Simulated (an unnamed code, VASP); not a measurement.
CuO: VASP beside the unnamed code

```
Cu O
1.0
     2.04614   -2.04695    0.00000
     2.04614    2.04695    0.00000
     0.00000    0.00000    5.09212
Cu O
2 2
Direct
  0.00000 0.50000 0.00000
  0.50000 0.00000 0.50000
  0.50000 0.50000 0.25000
  0.50000 0.50000 0.75000
```

Alike in both runs: functional PBEsol; k mesh 14 × 14 × 8; occupations gaussian, width 0.1 eV; no spin polarisation.

The unnamed code relaxed the structure, and its values are those at the end. VASP's run is a single point on that final structure, the one shown.

|  | VASP | unnamed code |
| --- | --- | --- |
| version | VASP 6.6.1 | unnamed code |
| potentials or method | VASP PAW PBE potentials, release 64 (Cu, O) | scalar-relativistic, plane waves, PAW |
| plane-wave cutoff (eV) | 520 | 420 |
| valence electrons in the cell | 34 | 50 |

|  | VASP | unnamed code | unnamed code less VASP |
| --- | --- | --- | --- |
| gap on the k mesh at the Fermi level (eV) | none | none | - |
| pressure (GPa) | 0.8 | 0.0 | -0.81 |

VASP's potentials were made for PBE, not for PBEsol. A gap of «none» marks a metal or a gap that the smearing closes. VASP's potentials hold 34 valence electrons a cell and the unnamed code's 50, so a difference there can come from the potentials and not from the codes.

How long it took:

- unnamed code: 167 s of wall time on 1 thread of an Arm Neoverse V1, started by `dft run input.yaml --threads 1 --pin off --max-ram 2560MiB --backend cpu --events-out ev --progress --plain --runs-dir out`.

Each run was timed once on a host shared with other jobs, which can slow it. The unnamed code's time covers its whole relaxation, of 8 steps. The unnamed code was a development build.
